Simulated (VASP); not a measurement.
# TiO (P1) in VASP: notebook, part 2 of 2

VASP 6.6.1. The steps go on from the part before.

## 5. Single point, r2SCAN

POSCAR reads:

```
TiO
1.0
    2.8514707066     -0.0186689576      0.0252839089
   -1.4419031449      2.5007213170     -0.0140188111
    0.0493645122     -0.0031040501      5.6366670166
Ti O
2 2
Direct
    0.3630438548      0.6707408381      0.2568738809
    0.6864664936      0.3345497843      0.7217019283
    0.0198768609      0.0681682329     -0.0084931828
    0.0579966001      0.0243690062      0.4966656685
```

INCAR.step1 reads:

```
PREC = Accurate
ENCUT = 520
ISMEAR = 0
SIGMA = 0.1
LREAL = False
LASPH = True
NELM = 60
NBANDS = 26
GGA = PE
ALGO = Normal
EDIFF = 1E-4
LWAVE = True
LCHARG = False
```

INCAR.step2 reads:

```
PREC = Accurate
ENCUT = 520
EDIFF = 1E-6
ISMEAR = 0
SIGMA = 0.1
LREAL = False
LASPH = True
NELM = 60
ALGO = Normal
ISIF = 2
LWAVE = False
LCHARG = True
METAGGA = R2SCAN
LMIXTAU = True
LELF = True
LVHAR = True
NBANDS = 26
ISTART = 1
```

KPOINTS reads:

```
Automatic mesh
0
Gamma
  8 8 4
```

Started as:

```sh
> cat potpaw_PBE.64/Ti_sv/POTCAR potpaw_PBE.64/O/POTCAR > POTCAR
> cp INCAR.step1 INCAR
> mpirun -np 1 vasp_std > vasp.out
> cp INCAR.step2 INCAR
> mpirun -np 1 vasp_std > vasp.out
```

It took 3.4 min on 1 thread of Intel Xeon 6975P-C (Granite Rapids), shared host; peak memory 0.25 GiB.

It converged, with:

```
Free energy   : -48.2014 eV
Pressure      : -4.0 GPa
Largest force : 3.139 eV/Å
```

Forces on the atoms (eV/Å):
```
Ti   0.049  0.472 -2.212
Ti   0.170  0.607  3.075
O    0.493 -0.661 -0.110
O   -0.712 -0.418 -0.753
```

Stress tensor (GPa, compression positive):
```
-2.01  1.71 -0.60
 1.71 -4.74  1.30
-0.60  1.30 -5.37
```

Levels at points of the mesh, in eV from the Fermi level:
| k point | band 14 | band 15 | band 16 | band 17 | band 18 | band 19 | band 20 | band 21 | band 22 | band 23 |
| --- | --- | --- | --- | --- | --- | --- | --- | --- | --- | --- |
| (0.00, 0.00, 0.00) | -5.58 | -4.78 | -4.71 | -2.00 | -0.40 | -0.01 | 0.22 | 0.98 | 1.10 | 1.36 |
| (0.50, 0.00, 0.00) | -7.38 | -5.98 | -5.34 | -2.57 | -0.13 | 0.89 | 1.73 | 2.01 | 2.38 | 2.76 |
| (0.00, 0.50, 0.00) | -7.32 | -5.96 | -5.15 | -2.75 | -0.11 | 0.98 | 1.74 | 2.08 | 2.38 | 2.71 |
| (0.50, 0.50, 0.00) | -7.28 | -6.00 | -5.25 | -2.61 | -0.12 | 0.93 | 1.80 | 2.06 | 2.34 | 2.73 |
| (0.00, 0.00, 0.50) | -6.72 | -4.81 | -4.74 | -1.00 | -0.46 | 0.37 | 0.67 | 0.89 | 0.99 | 1.64 |
| (0.50, 0.00, 0.50) | -7.34 | -6.82 | -5.38 | -1.94 | -0.80 | 1.76 | 2.04 | 2.16 | 2.26 | 2.46 |
| (0.00, 0.50, 0.50) | -7.21 | -6.82 | -5.34 | -1.91 | -0.80 | 1.79 | 1.95 | 2.15 | 2.28 | 2.52 |
| (0.50, 0.50, 0.50) | -7.28 | -6.79 | -5.38 | -1.78 | -0.95 | 1.79 | 2.00 | 2.11 | 2.39 | 2.41 |

Caveat: the PAW data sets were made with another functional, which shifts forces and pressure a little; semilocal functionals often make such compounds metallic where correlation or magnetic order opens a gap, which also shifts bond lengths.

## 6. Single point, r2SCAN

POSCAR is that of step 5.

INCAR.step1 reads:

```
SYSTEM = TiO
PREC = Accurate ; ENCUT = 520
ISMEAR = 0 ; SIGMA = 0.1
LREAL = .FALSE. ; LASPH = .TRUE.
NELM = 80 ; NBANDS = 26
GGA = PE ; ALGO = Normal
EDIFF = 1E-4 ; LWAVE = .TRUE.
LCHARG = .FALSE.
```

INCAR.step2 reads:

```
SYSTEM = TiO
PREC = Accurate ; ENCUT = 520
EDIFF = 1E-6 ; ISMEAR = 0
SIGMA = 0.1 ; LREAL = .FALSE.
LASPH = .TRUE. ; NELM = 80
ALGO = Normal ; ISIF = 2
LWAVE = .FALSE. ; LCHARG = .FALSE.
METAGGA = R2SCAN ; LMIXTAU = .TRUE.
NBANDS = 26 ; ISTART = 1
```

KPOINTS reads:

```
Automatic mesh
0
G
  12 12 6
  0 0 0
```

Potentials or basis: VASP PAW PBE potentials, release 64 (Ti_sv, O).

Started as:

```sh
> cat potpaw_PBE.64/Ti_sv/POTCAR potpaw_PBE.64/O/POTCAR > POTCAR
> cp INCAR.step1 INCAR
> mpirun -np 1 vasp_std > vasp.out
> cp INCAR.step2 INCAR
> mpirun -np 1 vasp_std > vasp.out
```

Wall time 12 min (1 thread of Intel Xeon 6975P-C (Granite Rapids), shared host); peak memory 0.47 GiB.

Results (log left out):

| Item | Value |
| --- | --- |
| Free energy | -48.2026 eV |
| Pressure | -4.1 GPa |
| Largest force | 3.138 eV/Å |

Forces on the atoms (eV/Å):
```
Ti   0.051  0.477 -2.210
Ti   0.173  0.613  3.073
O    0.493 -0.664 -0.110
O   -0.717 -0.426 -0.753
```

Stress tensor (GPa, compression positive):
```
-2.06  1.68 -0.60
 1.68 -4.69  1.30
-0.60  1.30 -5.41
```

Levels at points of the mesh, in eV from the Fermi level:
| k point | band 14 | band 15 | band 16 | band 17 | band 18 | band 19 | band 20 | band 21 | band 22 | band 23 |
| --- | --- | --- | --- | --- | --- | --- | --- | --- | --- | --- |
| (0.00, 0.00, 0.00) | -5.56 | -4.76 | -4.70 | -1.98 | -0.39 | 0.01 | 0.24 | 1.00 | 1.11 | 1.38 |
| (0.50, 0.00, 0.00) | -7.37 | -5.96 | -5.32 | -2.55 | -0.12 | 0.90 | 1.74 | 2.03 | 2.39 | 2.78 |
| (0.00, 0.50, 0.00) | -7.30 | -5.94 | -5.13 | -2.73 | -0.10 | 0.99 | 1.75 | 2.09 | 2.39 | 2.73 |
| (0.50, 0.50, 0.00) | -7.26 | -5.98 | -5.24 | -2.60 | -0.10 | 0.94 | 1.81 | 2.07 | 2.36 | 2.75 |
| (0.00, 0.00, 0.50) | -6.71 | -4.80 | -4.72 | -0.99 | -0.45 | 0.38 | 0.69 | 0.90 | 1.00 | 1.66 |
| (0.50, 0.00, 0.50) | -7.32 | -6.81 | -5.36 | -1.92 | -0.78 | 1.78 | 2.06 | 2.18 | 2.27 | 2.48 |
| (0.00, 0.50, 0.50) | -7.19 | -6.81 | -5.33 | -1.89 | -0.78 | 1.81 | 1.96 | 2.16 | 2.29 | 2.53 |
| (0.50, 0.50, 0.50) | -7.27 | -6.77 | -5.37 | -1.76 | -0.93 | 1.81 | 2.02 | 2.12 | 2.41 | 2.43 |

Caveat: the PAW data sets were made with another functional, which shifts forces and pressure a little; semilocal functionals often make such compounds metallic where correlation or magnetic order opens a gap, which also shifts bond lengths.

## 7. Single point, r2SCAN (atoms moved at random and the cell strained at random)

POSCAR is that of step 6.

INCAR.step1 reads:

```
PREC = Accurate
ENCUT = 520
ISMEAR = 0
SIGMA = 0.1
LREAL = False
LASPH = True
NELM = 80
NBANDS = 26
GGA = PE
ALGO = Normal
EDIFF = 1E-4
LWAVE = True
LCHARG = False
```

INCAR.step2 reads:

```
PREC = Accurate
ENCUT = 520
EDIFF = 1E-6
ISMEAR = 0
SIGMA = 0.1
LREAL = False
LASPH = True
NELM = 80
ALGO = Normal
ISIF = 2
LWAVE = False
LCHARG = True
METAGGA = R2SCAN
LMIXTAU = True
LELF = True
LVHAR = True
NBANDS = 26
ISTART = 1
```

KPOINTS reads:

```
regular mesh
0
Gamma
  12 12 6
```

Potentials or basis: VASP PAW PBE potentials, release 64 (Ti_sv, O).

Started as:

```sh
> cat potpaw_PBE.64/Ti_sv/POTCAR potpaw_PBE.64/O/POTCAR > POTCAR
> cp INCAR.step1 INCAR
> mpirun -np 1 vasp_std > vasp.out
> cp INCAR.step2 INCAR
> mpirun -np 1 vasp_std > vasp.out
```

OUTCAR:

```text
PREC = Accurate
   ENCUT = 520
   EDIFF = 1E-6
   ISMEAR = 0
   LREAL = False
   LASPH = True
   NELM = 80
   ISIF = 2
   METAGGA = R2SCAN
   ISTART = 1

 ion  position               nearest neighbor table
   1  0.363  0.671  0.257-   4 2.11   4 2.11   3 2.12   4 2.20   3 2.20   3 2.39
   2  0.686  0.335  0.722-   4 2.01   4 2.10   4 2.14   3 2.15   3 2.23   3 2.38
   3  0.020  0.068  0.992-   1 2.12   2 2.15   1 2.20   2 2.23   2 2.38   1 2.39
   4  0.058  0.024  0.497-   2 2.01   2 2.10   1 2.11   1 2.11   2 2.14   1 2.20

  LATTYP: Found a triclinic cell.
 ALAT       =     2.8516439113
 B/A-ratio  =     1.7457107203
 C/A-ratio  =     2.8243230662
 COS(alpha) =     0.0009793617
 COS(beta)  =     0.3583358527
 COS(gamma) =     0.8657753108

  Lattice vectors:

 A1 = (  -2.8514707066,   0.0186689576,  -0.0252839089)
 A2 = (  -4.2933738515,   2.5193902746,  -0.0393027200)
 A3 = (  -2.8684996356,  -4.9610006687,  -5.6591972122)

Analysis of symmetry for initial positions (statically):
=====================================================================
 Subroutine PRICEL returns:
 Original cell was already a primitive cell.

 Routine SETGRP: Setting up the symmetry group for a
 triclinic supercell.

 Subroutine GETGRP returns: Found  1 space group operations
 (whereof  1 operations were pure point group operations)
 out of a pool of  2 trial point group operations.

The static configuration has the point symmetry C_1 .

Analysis of symmetry for dynamics (positions and initial velocities):
=====================================================================
 Subroutine PRICEL returns:
 Original cell was already a primitive cell.

 Routine SETGRP: Setting up the symmetry group for a
 triclinic supercell.

 Subroutine GETGRP returns: Found  1 space group operations
 (whereof  1 operations were pure point group operations)
 out of a pool of  2 trial point group operations.
[... 122 lines left out ...]
   IALGO  =     38    algorithm
   IMIX   =      4    mixing-type and parameters
     AMIX     =   0.40;   BMIX     =  1.00
     AMIX_MAG =   1.60;   BMIX_MAG =  1.00
  volume/ion in A,a.u.               =      10.01        67.55
  Fermi-wavevector in a.u.,A,eV,Ry     =   1.580092  2.985940 33.969524  2.496690
  Thomas-Fermi vector in A             =   2.680372
   LORBIT       =      0    0 simple, 1 ext, 2 COOP (PROOUT), +10 PAW based schemes
   METAGGA = R2SCAN    functional components
   LHFCALC =     F    Hartree Fock is set to
   AEXX    =    0.0000 exact exchange contribution
   IVDW    =     0    specifies the selected vdW correction
   LEPSILON=     F    determine dielectric tensor
   LRPA    =     F    only Hartree local field effects (RPA)
 non-spin polarized calculation
 Gauss-broadening in eV      SIGMA  =   0.10
  energy-cutoff  :      520.00
  volume of cell :       40.04
 maximum number of plane-waves:      1096
 NGX is ok and might be reduce to    24
   NGX = 11   NGY = 11   NGZ = 21

 number of electron      36.0000003 magnetization

 Free energy of the ion-electron system (eV)
  ---------------------------------------------------
  ext. energy  EPLUGINS =         0.00000000
  ---------------------------------------------------
  free energy    TOTEN  =       -48.20258137 eV

  energy without entropy =      -48.20125645  energy(sigma->0) =      -48.20191891

 E-fermi :  10.9898     XC(G=0): -13.4462

 val. band max:       10.9792575259   @ k =   0.0833   0.0000  -0.0000
 cond. band min:      11.0002547984   @ k =   0.0000   0.0000   0.0000
 fundamental gap:      0.0209972726
 Fermi energy:        10.9897548968

 k-point     1 :       0.0000    0.0000    0.0000
  band No.  band energies     occupation
      1     -49.2167      2.00000
      2     -49.1386      2.00000
      3     -24.8785      2.00000
      4     -24.3949      2.00000
      5     -24.0929      2.00000
      6     -24.0543      2.00000
[... 685 lines left out ...]
     25      14.2455      0.00000
     26      14.7387      0.00000

 [... further k-points ...]

------------------------ aborting loop because EDIFF is reached ----------------------------------------

  FORCE on cell =-STRESS in cart. coord.  units (eV):
  Direction    XX          YY          ZZ          XY          YZ          ZX
  --------------------------------------------------------------------------------------
  -------------------------------------------------------------------------------------
  Total       -0.5147445     -1.1712830     -1.3522964      0.4196419      0.3247074     -0.1510032
  in kB      -20.5978613    -46.8697082    -54.1130868     16.7922630     12.9933952     -6.0424968
  external PRESSURE =     -40.5268854 kB  Pullay stress =       0.0000000 kB

 VOLUME and BASIS-vectors are now :
 -----------------------------------------------------------------------------
  energy-cutoff  :      520.00
  volume of cell :       40.04
      direct lattice vectors                 reciprocal lattice vectors
     2.851470707 -0.018668958  0.025283909     0.352051468  0.202974422 -0.002971402
    -1.441903145  2.500721317 -0.014018811     0.002626263  0.401400023  0.000198046
     0.049364512 -0.003104050  5.636667017    -0.001572635  0.000087847  0.177423627

 POSITION                                       TOTAL-FORCE (eV/Angst)
 -----------------------------------------------------------------------------------
      0.08075      1.66976      1.44769         0.051443      0.477186     -2.209527
      1.51068      0.82156      4.08066         0.172607      0.612668      3.072742
      0.00733      0.16702      5.58834         0.493096     -0.663716     -0.110231
      0.15476      0.05832      2.80066        -0.717146     -0.426138     -0.752983
 -----------------------------------------------------------------------------------
    total drift:                                0.001469     -0.003039     -0.001894

  FREE ENERGIE OF THE ION-ELECTRON SYSTEM (eV)
  ---------------------------------------------------
  free  energy   TOTEN  =       -48.2025813718 eV

  energy  without entropy=      -48.2012564521  energy(sigma->0) =      -48.20191891
```

OUTCAR.step1:

```text
PREC = Accurate
   ENCUT = 520
   ISMEAR = 0
   LREAL = False
   LASPH = True
[... 929 lines left out ...]
      0.08075      1.66976      1.44769         0.050686      0.430513     -2.001417
      1.51068      0.82156      4.08066         0.166777      0.568859      2.829067
      0.00733      0.16702      5.58834         0.445165     -0.600840     -0.127052
      0.15476      0.05832      2.80066        -0.662627     -0.398532     -0.700598
 -----------------------------------------------------------------------------------
    total drift:                                0.000112     -0.000733     -0.000348

  FREE ENERGIE OF THE ION-ELECTRON SYSTEM (eV)
  ---------------------------------------------------
  free  energy   TOTEN  =       -34.9283485249 eV

  energy  without entropy=      -34.9251743511  energy(sigma->0) =      -34.92676144
```

OSZICAR.step1:

```text
N       E                     dE             d eps       ncg     rms          rms(c)
DAV:   1     0.447601125528E+03    0.44760E+03   -0.18108E+04 22728   0.173E+03
DAV:   2     0.169306399292E+02   -0.43067E+03   -0.41391E+03 23554   0.502E+02
DAV:   3    -0.369965571626E+02   -0.53927E+02   -0.52862E+02 31214   0.166E+02
DAV:   4    -0.411413409862E+02   -0.41448E+01   -0.41102E+01 32888   0.391E+01
DAV:   5    -0.412677789206E+02   -0.12644E+00   -0.12640E+00 30496   0.612E+00    0.205E+01
DAV:   6    -0.351751964129E+02    0.60926E+01   -0.34904E+01 31222   0.559E+01    0.683E+00
DAV:   7    -0.349547795395E+02    0.22042E+00   -0.33342E+00 27342   0.169E+01    0.526E+00
DAV:   8    -0.349524498011E+02    0.23297E-02   -0.77686E-01 26758   0.857E+00    0.133E+00
DAV:   9    -0.349328257029E+02    0.19624E-01   -0.17118E-01 32968   0.462E+00    0.824E-01
DAV:  10    -0.349270755975E+02    0.57501E-02   -0.43409E-02 25998   0.233E+00    0.459E-01
DAV:  11    -0.349288185773E+02   -0.17430E-02   -0.11716E-02 26648   0.113E+00    0.335E-01
DAV:  12    -0.349283606733E+02    0.45790E-03   -0.32729E-03 24118   0.493E-01    0.372E-02
DAV:  13    -0.349283485249E+02    0.12148E-04   -0.26087E-04 19260   0.127E-01
   1 F= -.34928349E+02 E0= -.34926761E+02  d E =-.317417E-02
```

It took 18 min on 1 thread of Intel Xeon 6975P-C, shared host; peak memory 0.47 GiB.

Results:

```
Free energy   : -48.2026 eV
Pressure      : -4.1 GPa
Largest force : 3.138 eV/Å
```

Forces in eV/Å, atoms in the order of the input:
```
Ti   0.051  0.477 -2.210
Ti   0.173  0.613  3.073
O    0.493 -0.664 -0.110
O   -0.717 -0.426 -0.753
```

Stress tensor (GPa, compression positive):
```
-2.06  1.68 -0.60
 1.68 -4.69  1.30
-0.60  1.30 -5.41
```

Caveat: the cell differs from its parent crystal (atoms moved at random and the cell strained at random); the PAW data sets were made with another functional, which shifts forces and pressure a little; semilocal functionals often make such compounds metallic where correlation or magnetic order opens a gap, which also shifts bond lengths.

## 8. Summary

| k mesh | gap on the mesh (eV) | pressure (GPa) | largest force (eV/Å) |
| --- | --- | --- | --- |
| 4 × 4 × 2 | 0.11 | -3.8 | 3.11 |
| 6 × 6 × 2 | - | -4.1 | 3.14 |
| 6 × 6 × 4 | 0.10 | -4.0 | 3.15 |
| 8 × 8 × 4 | - | -4.0 | 3.14 |
| 12 × 12 × 6 | - | -4.1 | 3.14 |

Alike in all rows: task single point; level r2SCAN; potentials or basis VASP PAW PBE potentials, release 64 (Ti_sv, O); no spin polarisation; cell as given; cutoff (eV) 520; smearing gaussian 0.1 eV.

Caveats: some runs use coarse meshes; the PAW data sets were made with another functional, which shifts forces and pressure a little; semilocal functionals often make such compounds metallic where correlation or magnetic order opens a gap, which also shifts bond lengths (some runs).

Absolute energies hang on the potentials; compare differences alone.
